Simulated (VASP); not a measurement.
Write the native input for VASP 6.6.1 that does the following.

```yaml
Task: single point
Functional: r2SCAN
Potentials_or_basis: VASP PAW PBE potentials, release 64 (Zn, Se)
Cutoff: 550 eV
k_mesh: 9 × 9 × 9
Occupations: gaussian, width 0.01 eV
Spin: no spin polarisation
Dipole_correction: no
Further_INCAR_settings: ALGO = Normal; EDIFF = 1e-06; NBANDS = 16
```

The system is ZnSe.

```
Zn Se
1.0
     0.00000    2.83244    2.83244
     2.83244    0.00000    2.83244
     2.83244    2.83244    0.00000
Zn Se
1 1
Direct
  0.00000 0.00000 0.00000
  0.25000 0.25000 0.25000
```

The input as run:

POSCAR

```
ZnSe
1.0
    0.0000000000      2.8324425000      2.8324425000
    2.8324425000      0.0000000000      2.8324425000
    2.8324425000      2.8324425000      0.0000000000
Zn Se
1 1
Direct
    0.0000000000      0.0000000000      0.0000000000
    0.2500000000      0.2500000000      0.2500000000
```

INCAR.step1

```
SYSTEM = ZnSe
PREC = Accurate
ENCUT = 550
ISMEAR = 0
SIGMA = 0.01
LREAL = .FALSE.
LASPH = .TRUE.
NELM = 120
NBANDS = 16
GGA = PE
ALGO = Normal
EDIFF = 1E-5
LWAVE = .TRUE.
LCHARG = .FALSE.
GGA_COMPAT = .FALSE.
```

INCAR.step2

```
SYSTEM = ZnSe
PREC = Accurate
ENCUT = 550
EDIFF = 1E-6
ISMEAR = 0
SIGMA = 0.01
LREAL = .FALSE.
LASPH = .TRUE.
NELM = 120
ALGO = Normal
ISIF = 2
LWAVE = .FALSE.
LCHARG = .FALSE.
METAGGA = R2SCAN
LMIXTAU = .TRUE.
NBANDS = 16
ISTART = 1
GGA_COMPAT = .FALSE.
```

KPOINTS

```
regular mesh
0
G
  9 9 9
  0 0 0
```

Potentials or basis: VASP PAW PBE potentials, release 64 (Zn, Se).

Launch:

```sh
$ cat potpaw_PBE.64/Zn/POTCAR potpaw_PBE.64/Se/POTCAR > POTCAR
$ cp INCAR.step1 INCAR
$ mpirun -np 1 vasp_std > vasp.out
$ cp INCAR.step2 INCAR
$ mpirun -np 1 vasp_std > vasp.out
```

Results of the run:

The pressure is 0.1 GPa and the band gap on the k mesh is 1.87 eV.

Caveat: the PAW data sets were made with another functional, which shifts forces and pressure a little.

Wall time 90 s on 1 thread of Intel Xeon 8481C (shared host), peak memory 0.2 GiB.
